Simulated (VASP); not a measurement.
# Ag2BrCl (R-3m) in VASP: a series of runs

Ag2BrCl is run at these levels: PBE; tasks: single point.

Program: VASP 6.6.1. These are calculated values, not measurements. Logs are shortened: lines on timing, memory, paths and dates and some standing lists are left out, and cuts for length are marked.

### Step 1. The cell of the first run

The structure is trigonal, space group R-3m (No. 166). The conventional cell has a = 3.973 Å, b = 3.973 Å, c = 19.376 Å, α = 90.00°, β = 90.00°, γ = 120.00°. Cl (site symmetry -3m) has 6 Ag at 2.77 Å within 3.7 Å. Within 3.7 Å of Br (site symmetry -3m) lie 6 Ag at 2.84 Å. Within 3.7 Å of Ag (site symmetry 3m) lie 3 Cl at 2.77 Å and 3 Br at 2.84 Å.

### Step 2. Single point, PBE (volume changed by -6%)

INCAR

```
SYSTEM = Ag2BrCl
PREC = Accurate
ENCUT = 520
EDIFF = 1E-6
ISMEAR = 0
SIGMA = 0.01
LREAL = .False.
LASPH = .True.
NELM = 100
ALGO = Normal
ISIF = 2
LWAVE = .False.
LCHARG = .False.
GGA = PE
NBANDS = 26
```

KPOINTS

```
Automatic mesh
0
Gamma
  6 6 6
  0 0 0
```

POSCAR

```
Ag2BrCl
1.0
    1.9866076901      1.1469684847      6.4585704369
   -1.9866076901      1.1469684847      6.4585704369
    0.0000000000     -2.2939369693      6.4585704369
Cl Br Ag
1 1 2
Direct
    1.0000000000      0.0000000000      0.0000000000
    0.5000000000      0.5000000000      0.5000000000
    0.2529498416      0.2529498416      0.2529498416
    0.7470501584      0.7470501584      0.7470501584
```

Potentials or basis: VASP PAW PBE potentials, release 64 (Cl, Br, Ag).

On the command line:

```console
$ cat potpaw_PBE.64/Cl/POTCAR potpaw_PBE.64/Br/POTCAR potpaw_PBE.64/Ag/POTCAR > POTCAR
$ mpirun -np 1 vasp_std > vasp.out
```

OUTCAR:

```text
SYSTEM = Ag2BrCl
   PREC = Accurate
   ENCUT = 520
   EDIFF = 1E-6
   ISMEAR = 0
   LREAL = .False.
   LASPH = .True.
   NELM = 100
   ISIF = 2
   GGA = PE

 ion  position               nearest neighbor table
   1  0.000  0.000  0.000-   4 2.77   4 2.77   3 2.77   3 2.77   4 2.77   3 2.77
   2  0.500  0.500  0.500-   3 2.84   3 2.84   4 2.84   4 2.84   3 2.84   4 2.84
   3  0.253  0.253  0.253-   1 2.77   1 2.77   1 2.77   2 2.84   2 2.84   2 2.84
   4  0.747  0.747  0.747-   1 2.77   1 2.77   1 2.77   2 2.84   2 2.84   2 2.84

  LATTYP: Found a trigonal (rhomboedric) cell.
 ALAT       =     6.8538513923
 COS(alpha) =     0.8319707639

  Lattice vectors:

 A1 = (   1.9866076901,   1.1469684847,   6.4585704369)
 A2 = (  -1.9866076901,   1.1469684847,   6.4585704369)
 A3 = (   0.0000000000,  -2.2939369693,   6.4585704369)

Analysis of symmetry for initial positions (statically):
=====================================================================
 Subroutine PRICEL returns:
 Original cell was already a primitive cell.

 Routine SETGRP: Setting up the symmetry group for a
 trigonal (rhombohedral) supercell.

 Subroutine GETGRP returns: Found 12 space group operations
 (whereof 12 operations were pure point group operations)
 out of a pool of 12 trial point group operations.

The static configuration has the point symmetry D_3d.

Analysis of symmetry for dynamics (positions and initial velocities):
=====================================================================
 Subroutine PRICEL returns:
 Original cell was already a primitive cell.

 Routine SETGRP: Setting up the symmetry group for a
 trigonal (rhombohedral) supercell.

 Subroutine GETGRP returns: Found 12 space group operations
 (whereof 12 operations were pure point group operations)
 out of a pool of 12 trial point group operations.

The dynamic configuration has the point symmetry D_3d.

 Subroutine INISYM returns: Found 12 space group operations
 (whereof 12 operations are pure point group operations),
 and found     1 'primitive' translations

----------------------------------------------------------------------------------------

                                     Primitive cell

  volume of cell :      88.2981

  direct lattice vectors                    reciprocal lattice vectors
     1.986607690  1.146968485  6.458570437     0.251685324  0.145310590  0.051611008
    -1.986607690  1.146968485  6.458570437    -0.251685324  0.145310590  0.051611008
     0.000000000 -2.293936969  6.458570437     0.000000000 -0.290621179  0.051611008

  length of vectors
     6.853851392  6.853851392  6.853851392     0.295168369  0.295168369  0.295168369

  position of ions in fractional coordinates (direct lattice)
     0.000000000  0.000000000  0.000000000
     0.500000000  0.500000000  0.500000000
     0.252949842  0.252949842  0.252949842
     0.747050158  0.747050158  0.747050158

  ion indices of the primitive-cell ions
   primitive index   ion index
                 1           1
                 2           2
                 3           3
                 4           4

----------------------------------------------------------------------------------------

 KPOINTS: Automatic mesh

Automatic generation of k-mesh.
 Grid dimensions read from file:
 generate k-points for:    6    6    6

 Generating k-lattice:

  Cartesian coordinates                     Fractional coordinates (reciprocal lattice)
     0.041947554  0.024218432  0.008601835     0.166666667 -0.000000000  0.000000000
    -0.041947554  0.024218432  0.008601835    -0.000000000  0.166666667  0.000000000
     0.000000000 -0.048436863  0.008601835     0.000000000  0.000000000  0.166666667

  Length of vectors
     0.049194728  0.049194728  0.049194728

  Shift w.r.t. Gamma in fractional coordinates (k-lattice)
     0.000000000  0.000000000  0.000000000

 Subroutine IBZKPT returns following result:
 ===========================================

 Found     32 irreducible k-points:

 Following reciprocal coordinates:
            Coordinates               Weight
  0.000000  0.000000  0.000000      1.000000
  0.166667  0.000000  0.000000      6.000000
  0.333333 -0.000000  0.000000      6.000000
  0.500000 -0.000000  0.000000      3.000000
  0.166667  0.166667  0.000000      6.000000
  0.333333  0.166667  0.000000     12.000000
[... 16 lines left out ...]
  0.500000  0.500000  0.166667      6.000000
 -0.333333  0.500000  0.166667     12.000000
 [... further k-points ...]
   k-points           NKPTS =     32   k-points in BZ     NKDIM =     32   number of bands    NBANDS=     26
   number of dos      NEDOS =    301   number of ions     NIONS =      4
   total plane-waves  NPLWV = 157464
   dimension x,y,z NGX =    54 NGY =   54 NGZ =   54
   dimension x,y,z NGXF=   108 NGYF=  108 NGZF=  108
   ions per type =               1   1   2
   NGX,Y,Z   is equivalent  to a cutoff of  13.10, 13.10, 13.10 a.u.
   NGXF,Y,Z  is equivalent  to a cutoff of  26.20, 26.20, 26.20 a.u.
 SYSTEM =  Ag2BrCl
   PREC   = accura    normal or accurate (medium, high low for compatibility)
   ISTART =      0    job   : 0-new  1-cont  2-samecut
   ICHARG =      2    charge: 1-file 2-atom 10-const
   ISPIN  =      1    spin polarized calculation?
   LNONCOLLINEAR =      F non collinear calculations
   LSORBIT =      F    spin-orbit coupling
   LASPH  =      T    aspherical Exc in radial PAW
   ENCUT  =  520.0 eV  38.22 Ry    6.18 a.u.  12.74 12.74 12.74*2*pi/ulx,y,z
   NELM   =    100;   NELMIN=  2; NELMDL= -5     # of ELM steps
   EDIFF  = 0.1E-05   stopping-criterion for ELM
   LREAL  =      F    real-space projection
   EDIFFG = 0.1E-04   stopping-criterion for IOM
   NSW    =      0    number of steps for IOM
   IBRION =     -1    ionic relax: 0-MD 1-quasi-New 2-CG
   NFREE  =      0    steps in history (QN), initial steepest desc. (CG)
   ISIF   =      2    stress and relaxation
   ISYM   =      2    0-nonsym 1-usesym 2-fastsym
   POTIM  = 0.5000    time-step for ionic-motion
   TEBEG  =    0.0;   TEEND  =   0.0 temperature during run
   PSTRESS=    0.0 pullay stress
   NELECT =      36.0000    total number of electrons
   NUPDOWN=      -1.0000    fix difference up-down
   EMIN   =  10.00;   EMAX   =-10.00  energy-range for DOS
   EFERMI =   0.00;   METHOD = LEGACY
   ISMEAR =     0;   SIGMA  =   0.01  broadening in eV -4-tet -1-fermi 0-gaus
   EFERMI_NEDOS =   21; number of points for ismear=-14 and -15
   IALGO  =     38    algorithm
   IMIX   =      4    mixing-type and parameters
     AMIX     =   0.40;   BMIX     =  1.00
     AMIX_MAG =   1.60;   BMIX_MAG =  1.00
  volume/ion in A,a.u.               =      22.07       148.97
  Fermi-wavevector in a.u.,A,eV,Ry     =   1.213925  2.293986 20.049740  1.473614
  Thomas-Fermi vector in A             =   2.349362
   LORBIT       =      0    0 simple, 1 ext, 2 COOP (PROOUT), +10 PAW based schemes
   GGA     = PE    functional components
   LHFCALC =     F    Hartree Fock is set to
   AEXX    =    0.0000 exact exchange contribution
   IVDW    =     0    specifies the selected vdW correction
   LEPSILON=     F    determine dielectric tensor
   LRPA    =     F    only Hartree local field effects (RPA)
 non-spin polarized calculation
 Gauss-broadening in eV      SIGMA  =   0.01
  energy-cutoff  :      520.00
  volume of cell :       88.30
 maximum number of plane-waves:      2437
 NGX is ok and might be reduce to    54
   NGX = 25   NGY = 25   NGZ = 25

 number of electron      35.9999998 magnetization

 Free energy of the ion-electron system (eV)
  ---------------------------------------------------
  ext. energy  EPLUGINS =         0.00000000
  ---------------------------------------------------
  free energy    TOTEN  =       -10.34316343 eV

  energy without entropy =      -10.34316343  energy(sigma->0) =      -10.34316343

 E-fermi :   4.0484     XC(G=0): -10.0063

 val. band max:        3.9712382894   @ k =   0.0000   0.0000   0.0000
 cond. band min:       4.7070194689   @ k =   0.0000   0.0000   0.0000
 fundamental gap:      0.7357811796
 Fermi energy:         4.0483849014

 k-point     1 :       0.0000    0.0000    0.0000
  band No.  band energies     occupation
      1     -11.3132      2.00000
      2     -10.7969      2.00000
      3      -1.4577      2.00000
      4      -0.3734      2.00000
      5      -0.3734      2.00000
      6       1.2346      2.00000
[... 18 lines left out ...]
     25      14.2935      0.00000
     26      14.3363      0.00000

 k-point     2 :       0.1667    0.0000    0.0000
  band No.  band energies     occupation
      1     -11.2219      2.00000
      2     -10.7729      2.00000
      3      -1.1960      2.00000
      4      -0.3188      2.00000
      5      -0.3173      2.00000
      6       0.2082      2.00000
[... 18 lines left out ...]
     25      13.2471      0.00000
     26      13.7064      0.00000

 k-point     3 :       0.3333   -0.0000    0.0000
  band No.  band energies     occupation
      1     -11.0402      2.00000
      2     -10.7104      2.00000
      3      -0.8127      2.00000
      4      -0.6920      2.00000
      5      -0.2166      2.00000
      6      -0.2018      2.00000
[... 18 lines left out ...]
     25      12.6392      0.00000
     26      13.1108      0.00000

 k-point     4 :       0.5000   -0.0000    0.0000
  band No.  band energies     occupation
      1     -10.9532      2.00000
      2     -10.6680      2.00000
      3      -0.9001      2.00000
      4      -0.7729      2.00000
      5      -0.2580      2.00000
      6      -0.1307      2.00000
[... 18 lines left out ...]
     25      12.7371      0.00000
     26      13.0942      0.00000
[... 496 lines left out ...]
      1     -10.9586      2.00000
      2     -10.6627      2.00000
      3      -1.1079      2.00000
      4      -0.3740      2.00000
      5      -0.3021      2.00000
      6      -0.2092      2.00000
[... 18 lines left out ...]
     25      12.3007      0.00000
     26      12.5870      0.00000

 k-point    23 :       0.5000    0.5000    0.1667
  band No.  band energies     occupation
      1     -11.0109      2.00000
      2     -10.7414      2.00000
      3      -1.0878      2.00000
      4      -0.7258      2.00000
      5      -0.2747      2.00000
      6      -0.0707      2.00000
[... 18 lines left out ...]
     25      12.1588      0.00000
     26      14.2780      0.00000

 k-point    24 :      -0.3333    0.5000    0.1667
  band No.  band energies     occupation
      1     -10.9531      2.00000
      2     -10.6676      2.00000
      3      -1.1563      2.00000
      4      -0.6190      2.00000
      5      -0.3416      2.00000
      6      -0.1670      2.00000
[... 18 lines left out ...]
     25      12.3575      0.00000
     26      14.0171      0.00000

 [... further k-points ...]
[... 5 lines left out ...]
  --------------------------------------------------------------------------------------
  -------------------------------------------------------------------------------------
  Total        1.5876218      1.5876218      1.5676874      0.0000000      0.0000000      0.0000000
  in kB       28.8075546     28.8075546     28.4458420      0.0000000      0.0000000      0.0000000
  external PRESSURE =      28.6869837 kB  Pullay stress =       0.0000000 kB

 VOLUME and BASIS-vectors are now :
 -----------------------------------------------------------------------------
  energy-cutoff  :      520.00
  volume of cell :       88.30
      direct lattice vectors                 reciprocal lattice vectors
     1.986607690  1.146968485  6.458570437     0.251685324  0.145310590  0.051611008
    -1.986607690  1.146968485  6.458570437    -0.251685324  0.145310590  0.051611008
     0.000000000 -2.293936969  6.458570437     0.000000000 -0.290621179  0.051611008

 POSITION                                       TOTAL-FORCE (eV/Angst)
 -----------------------------------------------------------------------------------
      0.00000      0.00000      0.00000         0.000000      0.000000     -0.000000
      0.00000      0.00000      9.68786        -0.000000      0.000000     -0.000000
      0.00000      0.00000      4.90108         0.000000      0.000000      0.030779
      0.00000      0.00000     14.47463         0.000000     -0.000000     -0.030779
 -----------------------------------------------------------------------------------
    total drift:                               -0.000000     -0.000000      0.000000

  FREE ENERGIE OF THE ION-ELECTRON SYSTEM (eV)
  ---------------------------------------------------
  free  energy   TOTEN  =       -10.3431634267 eV

  energy  without entropy=      -10.3431634267  energy(sigma->0) =      -10.34316343
```

Wall time 1.7 min (1 thread of Intel Xeon 6975P-C (Granite Rapids), shared host); peak memory 0.43 GiB.

Results:

```
Free energy            : -10.3432 eV
Pressure               : 2.9 GPa
Largest force          : 0.031 eV/Å
Band gap on the k mesh : 0.74 eV, direct
```

Forces in eV/Å, atoms in the order of the input:
```
Cl   0.000  0.000  0.000
Br   0.000  0.000  0.000
Ag   0.000  0.000  0.031
Ag   0.000  0.000 -0.031
```

Levels at points of the mesh, in eV from the valence-band top:
| k point | band 14 | band 15 | band 16 | band 17 | band 18 | band 19 | band 20 | band 21 | band 22 | band 23 |
| --- | --- | --- | --- | --- | --- | --- | --- | --- | --- | --- |
| (0.00, 0.00, 0.00) | -2.22 | -2.22 | -2.04 | 0.00 | 0.00 | 0.74 | 3.90 | 6.70 | 7.12 | 7.12 |
| (0.50, 0.00, 0.00) | -2.09 | -1.36 | -1.28 | -1.10 | -0.91 | 3.45 | 3.86 | 6.16 | 6.64 | 7.52 |
| (0.50, 0.50, 0.00) | -2.26 | -2.16 | -2.04 | -0.04 | -0.02 | 1.91 | 3.91 | 6.53 | 7.15 | 7.18 |
| (0.50, 0.50, 0.50) | -2.22 | -1.06 | -1.06 | -0.62 | -0.62 | 2.89 | 2.90 | 7.30 | 7.65 | 8.64 |

Caveat: the cell differs from its parent crystal (volume changed by -6%).

### Step 3. Single point, PBE (volume changed by -3%)

INCAR

```
PREC = Accurate
ENCUT = 520
EDIFF = 1E-6
ISMEAR = 0
SIGMA = 0.01
LREAL = F
LASPH = T
NELM = 60
ALGO = Normal
ISIF = 2
LWAVE = F
LCHARG = F
GGA = PE
NBANDS = 26
```

KPOINTS

```
regular mesh
0
Gamma
  6 6 6
```

POSCAR

```
Ag2BrCl
1.0
    2.0075208869      1.1590427244      6.5265603852
   -2.0075208869      1.1590427244      6.5265603852
    0.0000000000     -2.3180854489      6.5265603852
Cl Br Ag
1 1 2
Direct
    1.0000000000      0.0000000000      0.0000000000
    0.5000000000      0.5000000000      0.5000000000
    0.2529498416      0.2529498416      0.2529498416
    0.7470501584      0.7470501584      0.7470501584
```

Potentials or basis: VASP PAW PBE potentials, release 64 (Cl, Br, Ag).

On the command line:

```console
$ cat potpaw_PBE.64/Cl/POTCAR potpaw_PBE.64/Br/POTCAR potpaw_PBE.64/Ag/POTCAR > POTCAR
$ mpirun -np 1 vasp_std > vasp.out
```

Wall time 1.8 min (1 thread of Intel Xeon 6975P-C (Granite Rapids), shared host); peak memory 0.41 GiB.

Results (log left out):

* Free energy: -10.3800 eV
* Pressure: 1.3 GPa
* Largest force: 0.015 eV/Å
* Band gap on the k mesh: 0.75 eV, direct

Forces in eV/Å, atoms in the order of the input:
```
Cl   0.000  0.000  0.000
Br   0.000  0.000  0.000
Ag   0.000  0.000  0.015
Ag   0.000  0.000 -0.015
```

Levels at points of the mesh, in eV from the valence-band top:
```
           k point  band 16  band 17  band 18  band 19  band 20  band 21
(0.00, 0.00, 0.00)    -1.95     0.00     0.00     0.75     3.99     6.51
(0.50, 0.00, 0.00)    -1.22    -1.05    -0.86     3.46     3.87     6.17
(0.50, 0.50, 0.00)    -1.95    -0.04    -0.02     1.97     4.00     6.36
(0.50, 0.50, 0.50)    -1.01    -0.58    -0.58     2.85     2.87     7.31
```

Caveat: the cell differs from its parent crystal (volume changed by -3%).

### Step 4. Single point, PBE

This run uses another cell than the first one, of 23.48 Å³/atom, 1.064 times its volume.

INCAR

```
PREC = Accurate
ENCUT = 520
EDIFF = 1E-6
ISMEAR = 0
SIGMA = 0.01
LREAL = False
LASPH = True
NELM = 100
ALGO = Normal
ISIF = 2
LWAVE = False
LCHARG = False
GGA = PE
NBANDS = 26
```

KPOINTS is that of step 3.

POSCAR

```
Ag2BrCl
1.0
    2.0280072088      1.1708705079      6.5931625402
   -2.0280072088      1.1708705079      6.5931625402
    0.0000000000     -2.3417410158      6.5931625402
Cl Br Ag
1 1 2
Direct
    1.0000000000      0.0000000000      0.0000000000
    0.5000000000      0.5000000000      0.5000000000
    0.2529498416      0.2529498416      0.2529498416
    0.7470501584      0.7470501584      0.7470501584
```

On the command line:

```console
$ cat potpaw_PBE.64/Cl/POTCAR potpaw_PBE.64/Br/POTCAR potpaw_PBE.64/Ag/POTCAR > POTCAR
$ mpirun -np 1 vasp_std > vasp.out
```

Wall time 1.8 min (1 thread of Intel Xeon 6975P-C (Granite Rapids), shared host); peak memory 0.41 GiB.

Results (log left out):

```yaml
Free_energy: -10.3911 eV
Pressure: -0.1 GPa
Band_gap_on_the_k_mesh: 0.76 eV, direct
```

Forces in eV/Å, atoms in the order of the input:
```
Cl   0.000  0.000  0.000
Br   0.000  0.000  0.000
Ag   0.000  0.000  0.003
Ag   0.000  0.000 -0.003
```

Levels at points of the mesh, in eV from the valence-band top:
| k point | band 15 | band 16 | band 17 | band 18 | band 19 | band 20 | band 21 | band 22 |
| --- | --- | --- | --- | --- | --- | --- | --- | --- |
| (0.00, 0.00, 0.00) | -1.99 | -1.87 | 0.00 | 0.00 | 0.76 | 4.07 | 6.34 | 7.23 |
| (0.50, 0.00, 0.00) | -1.25 | -1.16 | -1.00 | -0.81 | 3.46 | 3.86 | 6.19 | 6.64 |
| (0.50, 0.50, 0.00) | -2.02 | -1.87 | -0.04 | -0.02 | 2.02 | 4.08 | 6.20 | 7.26 |
| (0.50, 0.50, 0.50) | -0.96 | -0.96 | -0.54 | -0.54 | 2.81 | 2.85 | 7.32 | 7.63 |

A k mesh can miss the band edges. Expect the measured gap to be larger: semilocal functionals such as PBE lack the derivative discontinuity.

### Step 5. Single point, PBE (volume changed by +3%)

INCAR

```
SYSTEM = Ag2BrCl
PREC = Accurate ; ENCUT = 520
EDIFF = 1E-6 ; ISMEAR = 0
SIGMA = 0.01 ; LREAL = .FALSE.
LASPH = .TRUE. ; NELM = 60
ALGO = Normal ; ISIF = 2
LWAVE = .FALSE. ; LCHARG = .FALSE.
GGA = PE ; NBANDS = 26
```

KPOINTS

```
Automatic mesh
0
G
  6 6 6
  0 0 0
```

POSCAR

```
Ag2BrCl
1.0
    2.0480877940      1.1824640392      6.6584456229
   -2.0480877940      1.1824640392      6.6584456229
    0.0000000000     -2.3649280784      6.6584456229
Cl Br Ag
1 1 2
Direct
    1.0000000000      0.0000000000      0.0000000000
    0.5000000000      0.5000000000      0.5000000000
    0.2529498416      0.2529498416      0.2529498416
    0.7470501584      0.7470501584      0.7470501584
```

On the command line:

```console
$ cat potpaw_PBE.64/Cl/POTCAR potpaw_PBE.64/Br/POTCAR potpaw_PBE.64/Ag/POTCAR > POTCAR
$ mpirun -np 1 vasp_std > vasp.out
```

Run time: 1.8 min. Hardware: 1 thread of Intel Xeon 6975P-C (Granite Rapids), shared host; peak memory 0.41 GiB.

It converged, with:

- Free energy: -10.3809 eV
- Pressure: -1.2 GPa
- Largest force: 0.009 eV/Å
- Band gap on the k mesh: 0.77 eV, direct

Forces on the atoms (eV/Å):
```
Cl   0.000  0.000  0.000
Br   0.000  0.000  0.000
Ag   0.000  0.000 -0.009
Ag   0.000  0.000  0.009
```

Levels at points of the mesh, in eV from the valence-band top:
```
           k point  band 14  band 15  band 16  band 17  band 18  band 19  band 20  band 21  band 22  band 23
(0.00, 0.00, 0.00)    -1.88    -1.88    -1.80     0.00     0.00     0.77     4.15     6.18     7.28     7.28
(0.50, 0.00, 0.00)    -1.84    -1.20    -1.10    -0.95    -0.76     3.46     3.86     6.20     6.63     7.48
(0.50, 0.50, 0.00)    -2.00    -1.95    -1.80    -0.04    -0.02     2.07     4.15     6.05     7.31     7.34
(0.50, 0.50, 0.50)    -1.94    -0.91    -0.91    -0.51    -0.51     2.78     2.83     7.32     7.62     8.64
```

Caveat: the cell differs from its parent crystal (volume changed by +3%). A k mesh can miss the band edges.

(Part 1 of 2 ends here.)
